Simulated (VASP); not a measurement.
# Fe (Fm-3m) in VASP: single point with PBE

Aim: the single point of Fe with PBE.

Everything below comes from runs of VASP 6.6.1. Logs are shortened: lines on timing, memory, paths and dates and some standing lists are left out, and cuts for length are marked.

## (1) The cell of the first run

Symmetry: Fm-3m, No. 225, cubic system. Conventional cell: a = 3.449 Å, b = 3.449 Å, c = 3.449 Å, α = 90.00°, β = 90.00°, γ = 90.00°. Within 3.2 Å of Fe (site symmetry m-3m) lie 12 Fe at 2.44 Å.

This isn't the form of Fe at room conditions, which is bcc.

## (2) Single point, PBE

The input, INCAR:

```
ALGO = Fast
EDIFF = 1E-6
ENCUT = 520
GGA = PE
ISIF = 2
ISMEAR = 0
LASPH = T
LCHARG = F
LREAL = F
LWAVE = F
NBANDS = 19
NELM = 80
PREC = Accurate
SIGMA = 0.1
```

The input, KPOINTS:

```
k-points
0
Gamma
  21 21 8
```

The input, POSCAR:

```
Fe
1.0
    2.4389379657      0.0000000000      0.0000000000
   -1.2194689828      2.1121822365      0.0000000000
    0.0000000000      0.0000000000      5.9742201047
Fe
3
Direct
    0.0000000000      0.0000000000      0.0000000000
    0.3333333333      0.6666666667      0.3333333333
    0.6666666667      0.3333333333      0.6666666667
```

Potentials or basis: VASP PAW PBE potentials, release 64 (Fe).

Started as:

```sh
$ cat potpaw_PBE.64/Fe/POTCAR > POTCAR
$ mpirun -np 1 vasp_std > vasp.out
```

OUTCAR:

```text
EDIFF = 1E-6
   ENCUT = 520
   GGA = PE
   ISIF = 2
   ISMEAR = 0
   LASPH = T
   LREAL = F
   NELM = 80
   PREC = Accurate

 ion  position               nearest neighbor table
   1  0.000  0.000  0.000-   2 2.44   3 2.44   2 2.44   3 2.44   3 2.44   2 2.44
   2  0.333  0.667  0.333-   1 2.44   1 2.44   1 2.44   3 2.44   3 2.44   3 2.44
   3  0.667  0.333  0.667-   1 2.44   1 2.44   1 2.44   2 2.44   2 2.44   2 2.44

  LATTYP: Found a hexagonal cell.
 ALAT       =     2.4389379657
 C/A-ratio  =     2.4495170393

  Lattice vectors:

 A1 = (   2.4389379657,   0.0000000000,   0.0000000000)
 A2 = (  -1.2194689828,   2.1121822365,   0.0000000000)
 A3 = (   0.0000000000,   0.0000000000,   5.9742201047)

Analysis of symmetry for initial positions (statically):
=====================================================================
 Subroutine PRICEL returns following result:

  LATTYP: Found a face centered cubic cell.
 ALAT       =     3.4492047731

  Lattice vectors:

 A1 = (   1.2194689827,  -0.7040607454,   1.9914067014)
 A2 = (  -0.0000000001,   1.4081214911,   1.9914067014)
 A3 = (  -1.2194689826,  -0.7040607456,   1.9914067020)

   3 primitive cells build up your supercell.

 Routine SETGRP: Setting up the symmetry group for a
 hexagonal supercell.

 Subroutine GETGRP returns: Found 12 space group operations
 (whereof 12 operations were pure point group operations)
 out of a pool of 24 trial point group operations.

The static configuration has the point symmetry D_3d.

Analysis of symmetry for dynamics (positions and initial velocities):
=====================================================================
 Subroutine PRICEL returns following result:

  LATTYP: Found a face centered cubic cell.
 ALAT       =     3.4492047731

  Lattice vectors:

 A1 = (   1.2194689827,  -0.7040607454,   1.9914067014)
 A2 = (  -0.0000000001,   1.4081214911,   1.9914067014)
 A3 = (  -1.2194689826,  -0.7040607456,   1.9914067020)

   3 primitive cells build up your supercell.

 Routine SETGRP: Setting up the symmetry group for a
 hexagonal supercell.

 Subroutine GETGRP returns: Found 12 space group operations
 (whereof 12 operations were pure point group operations)
 out of a pool of 24 trial point group operations.

The dynamic configuration has the point symmetry D_3d.

 Subroutine INISYM returns: Found 12 space group operations
 (whereof 12 operations are pure point group operations),
 and found     3 'primitive' translations

----------------------------------------------------------------------------------------

                                     Primitive cell

  volume of cell :      10.2587

  direct lattice vectors                    reciprocal lattice vectors
     1.219468983 -0.704060745  1.991406701     0.410014529 -0.236721998  0.167385865
    -0.000000000  1.408121491  1.991406701    -0.000000000  0.473443997  0.167385865
    -1.219468983 -0.704060746  1.991406702    -0.410014528 -0.236721998  0.167385865

  length of vectors
     2.438956085  2.438956085  2.438956085     0.502162569  0.502162569  0.502162569

  position of ions in fractional coordinates (direct lattice)
     0.000000000  0.000000000  0.000000000

  ion indices of the primitive-cell ions
   primitive index   ion index
                 1           1

----------------------------------------------------------------------------------------

 KPOINTS: k-points

Automatic generation of k-mesh.
 Grid dimensions read from file:
 generate k-points for:   21   21    8

 Generating k-lattice:

  Cartesian coordinates                     Fractional coordinates (reciprocal lattice)
     0.019524501  0.011272476  0.000000000     0.047619048  0.000000000  0.000000000
     0.000000000  0.022544952  0.000000000     0.000000000  0.047619048  0.000000000
     0.000000000  0.000000000  0.020923233     0.000000000  0.000000000  0.125000000

  Length of vectors
     0.022544952  0.022544952  0.020923233

  Shift w.r.t. Gamma in fractional coordinates (k-lattice)
     0.000000000  0.000000000  0.000000000

 Subroutine IBZKPT returns following result:
 ===========================================

 Found    351 irreducible k-points:

 Following reciprocal coordinates:
            Coordinates               Weight
  0.000000  0.000000  0.000000      1.000000
  0.047619  0.000000  0.000000      6.000000
  0.095238  0.000000  0.000000      6.000000
  0.142857  0.000000  0.000000      6.000000
  0.190476  0.000000  0.000000      6.000000
  0.238095  0.000000  0.000000      6.000000
[... 16 lines left out ...]
  0.142857  0.095238  0.000000     12.000000
  0.190476  0.095238  0.000000     12.000000
 [... further k-points ...]
   k-points           NKPTS =    351   k-points in BZ     NKDIM =    351   number of bands    NBANDS=     19
   number of dos      NEDOS =    301   number of ions     NIONS =      3
   total plane-waves  NPLWV =  15552
   dimension x,y,z NGX =    18 NGY =   18 NGZ =   48
   dimension x,y,z NGXF=    36 NGYF=   36 NGZF=   96
   ions per type =               3
   NGX,Y,Z   is equivalent  to a cutoff of  12.27, 12.27, 13.36 a.u.
   NGXF,Y,Z  is equivalent  to a cutoff of  24.54, 24.54, 26.71 a.u.
 SYSTEM =  unknown system
   PREC   = accura    normal or accurate (medium, high low for compatibility)
   ISTART =      0    job   : 0-new  1-cont  2-samecut
   ICHARG =      2    charge: 1-file 2-atom 10-const
   ISPIN  =      1    spin polarized calculation?
   LNONCOLLINEAR =      F non collinear calculations
   LSORBIT =      F    spin-orbit coupling
   LASPH  =      T    aspherical Exc in radial PAW
   ENCUT  =  520.0 eV  38.22 Ry    6.18 a.u.   4.53  4.53 11.11*2*pi/ulx,y,z
   NELM   =     80;   NELMIN=  2; NELMDL= -5     # of ELM steps
   EDIFF  = 0.1E-05   stopping-criterion for ELM
   LREAL  =      F    real-space projection
[... 7 lines left out ...]
   TEBEG  =    0.0;   TEEND  =   0.0 temperature during run
   PSTRESS=    0.0 pullay stress
   NELECT =      24.0000    total number of electrons
   NUPDOWN=      -1.0000    fix difference up-down
   EMIN   =  10.00;   EMAX   =-10.00  energy-range for DOS
   EFERMI =   0.00;   METHOD = LEGACY
   ISMEAR =     0;   SIGMA  =   0.10  broadening in eV -4-tet -1-fermi 0-gaus
   EFERMI_NEDOS =   21; number of points for ismear=-14 and -15
   IALGO  =     68    algorithm
   IMIX   =      4    mixing-type and parameters
     AMIX     =   0.40;   BMIX     =  1.00
     AMIX_MAG =   1.60;   BMIX_MAG =  1.00
  volume/ion in A,a.u.               =      10.26        69.23
  Fermi-wavevector in a.u.,A,eV,Ry     =   1.506864  2.847561 30.893930  2.270640
  Thomas-Fermi vector in A             =   2.617526
   LORBIT       =      0    0 simple, 1 ext, 2 COOP (PROOUT), +10 PAW based schemes
   GGA     = PE    functional components
   LHFCALC =     F    Hartree Fock is set to
   AEXX    =    0.0000 exact exchange contribution
   IVDW    =     0    specifies the selected vdW correction
   LEPSILON=     F    determine dielectric tensor
   LRPA    =     F    only Hartree local field effects (RPA)
 non-spin polarized calculation
 RMM-DIIS sequential band-by-band and
 Gauss-broadening in eV      SIGMA  =   0.10
  energy-cutoff  :      520.00
  volume of cell :       30.78
 maximum number of plane-waves:       850
   NGX =  9   NGY =  9   NGZ = 23

 number of electron      24.0000020 magnetization

 Free energy of the ion-electron system (eV)
  ---------------------------------------------------
  ext. energy  EPLUGINS =         0.00000000
  ---------------------------------------------------
  free energy    TOTEN  =       -24.23772819 eV

  energy without entropy =      -24.20990380  energy(sigma->0) =      -24.22381599

 E-fermi :   6.7614     XC(G=0): -13.7536

 val. band max:        6.7611831341   @ k =   0.2857   0.0000   0.1250
 cond. band min:       6.7628831019   @ k =   0.2857   0.0952   0.3750
 fundamental gap:      0.0016999678
 Fermi energy:         6.7614342039

 k-point     1 :       0.0000    0.0000    0.0000
  band No.  band energies     occupation
      1      -2.0454      2.00000
      2       1.3839      2.00000
      3       1.3839      2.00000
      4       5.0017      2.00000
      5       5.0017      2.00000
      6       5.1494      2.00000
[... 11 lines left out ...]
     18       7.2338      0.00000
     19      19.4580      0.00000

 k-point     2 :       0.0476    0.0000    0.0000
  band No.  band energies     occupation
      1      -1.9594      2.00000
      2       1.4524      2.00000
      3       1.4546      2.00000
      4       4.8914      2.00000
      5       4.9087      2.00000
      6       5.1151      2.00000
[... 11 lines left out ...]
     18       7.4965      0.00000
     19      19.5043      0.00000

 k-point     3 :       0.0952    0.0000    0.0000
  band No.  band energies     occupation
      1      -1.7044      2.00000
      2       1.6435      2.00000
      3       1.6631      2.00000
      4       4.5995      2.00000
      5       4.7013      2.00000
      6       5.0137      2.00000
[... 11 lines left out ...]
     18       7.9179      0.00000
     19      19.6387      0.00000

 k-point     4 :       0.1429    0.0000    0.0000
  band No.  band energies     occupation
      1      -1.2913      2.00000
      2       1.9146      2.00000
      3       1.9916      2.00000
      4       4.2274      2.00000
      5       4.4706      2.00000
      6       4.8623      2.00000
[... 407 lines left out ...]
     18       8.4303      0.00000
     19      20.0201      0.00000

 k-point    23 :       0.1429    0.0952    0.0000
  band No.  band energies     occupation
      1      -0.5068      2.00000
      2       2.3836      2.00000
      3       2.4888      2.00000
      4       3.8816      2.00000
      5       4.0509      2.00000
      6       4.6170      2.00000
[... 11 lines left out ...]
     18       8.9575      0.00000
     19      20.3462      0.00000

 k-point    24 :       0.1905    0.0952    0.0000
  band No.  band energies     occupation
      1       0.1410      2.00000
      2       2.5225      2.00000
      3       2.8562      2.00000
      4       3.5828      2.00000
      5       3.9858      2.00000
      6       4.4497      2.00000
[... 11 lines left out ...]
     18       9.5017      0.00000
     19      20.6425      0.00000

 [... further k-points ...]

------------------------ aborting loop because EDIFF is reached ----------------------------------------

  FORCE on cell =-STRESS in cart. coord.  units (eV):
  Direction    XX          YY          ZZ          XY          YZ          ZX
  --------------------------------------------------------------------------------------
  -------------------------------------------------------------------------------------
  Total       -0.1238216     -0.1238216     -0.1225586     -0.0000000      0.0000000     -0.0000000
  in kB       -6.4460498     -6.4460498     -6.3803000     -0.0000000      0.0000000     -0.0000000
  external PRESSURE =      -6.4241332 kB  Pullay stress =       0.0000000 kB

 VOLUME and BASIS-vectors are now :
 -----------------------------------------------------------------------------
  energy-cutoff  :      520.00
  volume of cell :       30.78
      direct lattice vectors                 reciprocal lattice vectors
     2.438937966  0.000000000  0.000000000     0.410014528  0.236721998  0.000000000
    -1.219468983  2.112182236  0.000000000     0.000000000  0.473443997  0.000000000
     0.000000000  0.000000000  5.974220105     0.000000000  0.000000000  0.167385865

 POSITION                                       TOTAL-FORCE (eV/Angst)
 -----------------------------------------------------------------------------------
      0.00000      0.00000      0.00000        -0.000000     -0.000000     -0.000000
     -0.00000      1.40812      1.99141        -0.000000     -0.000000     -0.000000
      1.21947      0.70406      3.98281         0.000000      0.000000      0.000000
 -----------------------------------------------------------------------------------
    total drift:                                0.000000     -0.000000     -0.000000

  FREE ENERGIE OF THE ION-ELECTRON SYSTEM (eV)
  ---------------------------------------------------
  free  energy   TOTEN  =       -24.2377281892 eV

  energy  without entropy=      -24.2099037978  energy(sigma->0) =      -24.22381599
```

Run time: 2.2 min. Hardware: 1 thread of Intel Xeon Platinum 8488C (Sapphire Rapids), shared host; peak memory 0.27 GiB.

What came out:

| Quantity | Value |
| --- | --- |
| Free energy | -24.2377 eV |
| Pressure | -0.6 GPa |
| Band gap on the k mesh | zero (bands 12 and 13 overlap by 1.84 eV) |

Caveat: the run has no spin polarisation. Spin polarisation is off, so any magnetic state and its effect on volume and gap are missing.
